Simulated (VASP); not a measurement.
A run of VASP 6.6.1 is set up as follows.

Contents of INCAR:

```
  ALGO = Normal
  DIPOL = 0.5 0.5 0.375
  EDIFF = 1E-6
  ENCUT = 400
  GGA = PS
  GGA_COMPAT = F
  IDIPOL = 3
  ISIF = 2
  ISMEAR = 0
  IVDW = 13
  LASPH = T
  LCHARG = F
  LDIPOL = T
  LREAL = F
  LWAVE = F
  NBANDS = 20
  NELM = 120
  NELMDL = -8
  PREC = Accurate
  SIGMA = 0.04
```

The input KPOINTS:

```
k-points
0
Gamma
  12 12 1
```

Contents of POSCAR:

```
Te2Mo
1.0
    3.4345209457      0.0000000000      0.0000000000
   -1.7172604729      2.9743823888      0.0000000000
    0.0000000000      0.0000000000     25.1600000000
Te Mo
2 1
Direct
    0.6666666667      0.3333333333      0.3026242697
    0.6666666667      0.3333333333      0.4473790453
    0.3333333333      0.6666666667      0.3749577585
```

Potentials or basis: VASP PAW PBE potentials, release 64 (Te, Mo_sv).

Run with:

```console
$ cat potpaw_PBE.64/Te/POTCAR potpaw_PBE.64/Mo_sv/POTCAR > POTCAR
$ mpirun -np 1 vasp_std > vasp.out
```

Task: Estimate the dispersion energy per atom.

Result: -0.233 eV.

Task: Estimate the largest force.

Result: 0.047 eV/Å.

Task: Estimate the band gap on the k mesh.

Result: 1.26 eV, indirect (least direct gap 1.35 eV).

Forces on the atoms (eV/Å):
```
Te   0.000  0.000 -0.047
Te   0.000  0.000  0.022
Mo   0.000  0.000  0.025
```

Caveat: the PAW data sets were made with another functional, which shifts forces and pressure a little; spin-orbit coupling is left out, which moves the levels of the heavy elements.

Cost: the PBEsol+D4 single point behind this (3 atoms in its input) took 2.1 min on one MPI rank of Intel Xeon 6975P-C. The host was shared, so the time is rough.
